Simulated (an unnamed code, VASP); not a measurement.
One calculation of PtS2, two programs

```
CELL_PARAMETERS angstrom
3.45001 0.00000 0.00000
-1.72501 2.98780 0.00000
0.00000 0.00000 24.30000
ATOMIC_POSITIONS crystal
S 0.33333 0.66667 0.58178
S 0.00000 0.00000 0.68594
Pt 0.66667 0.33333 0.63376
```

Alike in both runs: task single point; functional PBEsol; dispersion D3(BJ); k mesh 12 × 12 × 1; occupations gaussian, width 0.04 eV; no spin polarisation.

|  | VASP | unnamed code |
| --- | --- | --- |
| version | VASP 6.6.1 | unnamed code |
| potentials or method | VASP PAW PBE potentials, release 64 (S, Pt), cutoff 400 eV | scalar-relativistic, plane waves, PAW |
| valence electrons in the cell | 22 | 30 |

The unnamed code gave:

* gap on the k mesh at the Fermi level (eV): 1.84
* least direct gap on the mesh (eV): 2.05
* rms of the force components (eV/Å): 0.019

Question: Estimate VASP's values.

Answer: gap on the k mesh at the Fermi level (eV): 1.85; least direct gap on the mesh (eV): 2.06; rms of the force components (eV/Å): 0.022.

VASP's potentials were made for PBE, not for PBEsol, and the unnamed code warns of the same on its side. VASP's potentials hold 22 valence electrons a cell and the unnamed code's 30, so a difference there can come from the potentials and not from the codes.

Spin-orbit coupling is off throughout.

Time and hardware:

|  | VASP | unnamed code |
| --- | --- | --- |
| wall time | not given | 8.3 s |
| run on | 1 core | 2 threads |
| processor | Intel Xeon Platinum 8488C (Sapphire Rapids) | Arm Neoverse V1 |
| launch command | `mpirun -np 1 vasp_std > vasp.out` | `dft run input.yaml --threads 2 --pin off --max-ram 5120MiB --backend cpu --events-out ev --progress --plain --runs-dir out` |

Each run was timed once on a host shared with other jobs, which can slow it. A time includes anything else that the run computed. The unnamed code was a development build. These times show the scale of the cost.
